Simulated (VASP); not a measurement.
## TiC: single point with PBEsol

Crystal: TiC.

```
Ti C
1.0
     0.00000    2.16400    2.16400
     2.16400    0.00000    2.16400
     2.16400    2.16400    0.00000
Ti C
1 1
Cartesian
  -0.0707 -0.0707 -0.1000
  2.1640 2.1640 2.1640
```

This cell differs from its parent crystal: atom 1 (Ti) moved by (-0.100, -0.100) A along [1 1 0] and z.

```
Program             : VASP 6.6.1
Task                : single point
Functional          : PBEsol
Potentials or basis : VASP PAW PBE potentials, release 64 (Ti_sv, C)
Cutoff              : 520 eV
k mesh              : 18 × 18 × 18
Occupations         : gaussian, width 0.15 eV
Spin                : no spin polarisation
```

```json
{
  "Pressure": "-3.5 GPa",
  "Largest force": "1.200 eV/Å",
  "Band gap on the k mesh": "zero (bands 8 and 9 overlap by 0.50 eV)"
}
```

Forces in eV/Å, atoms in the order of the input:
```
Ti   0.590  0.590  0.863
C   -0.590 -0.590 -0.863
```

Stress tensor (GPa, compression positive):
```
-4.01 -0.96 -1.32
-0.96 -4.01 -1.32
-1.32 -1.32 -2.60
```

Levels at points of the mesh, in eV from the Fermi level:
```tsv
k point	band 6	band 7	band 8	band 9	band 10	band 11
(0.00, 0.00, 0.00)	0.03	0.22	0.35	0.91	1.18	2.31
(0.50, 0.00, 0.00)	-5.94	-2.96	-2.89	2.82	2.85	4.04
(0.00, 0.00, 0.50)	-5.94	-2.95	-2.87	2.83	2.83	4.03
(0.50, 0.50, 0.50)	-5.95	-3.03	-3.02	2.85	2.87	4.10
(0.50, 0.50, 0.00)	-3.48	-1.99	-0.18	0.20	2.78	3.45
(0.00, 0.50, 0.50)	-3.51	-2.09	-0.22	0.32	2.83	3.45
```

Run time: 2.5 min on 1 thread of Intel(R) Xeon(R) 6975P-C (Granite Rapids) (shared host), peak memory 0.56 GiB.

Caveat: the cell differs from its parent crystal (atom 1 (Ti) moved by (-0.100, -0.100) A along [1 1 0] and z); the cell stands under tension; the PAW data sets were made with another functional, which shifts forces and pressure a little.
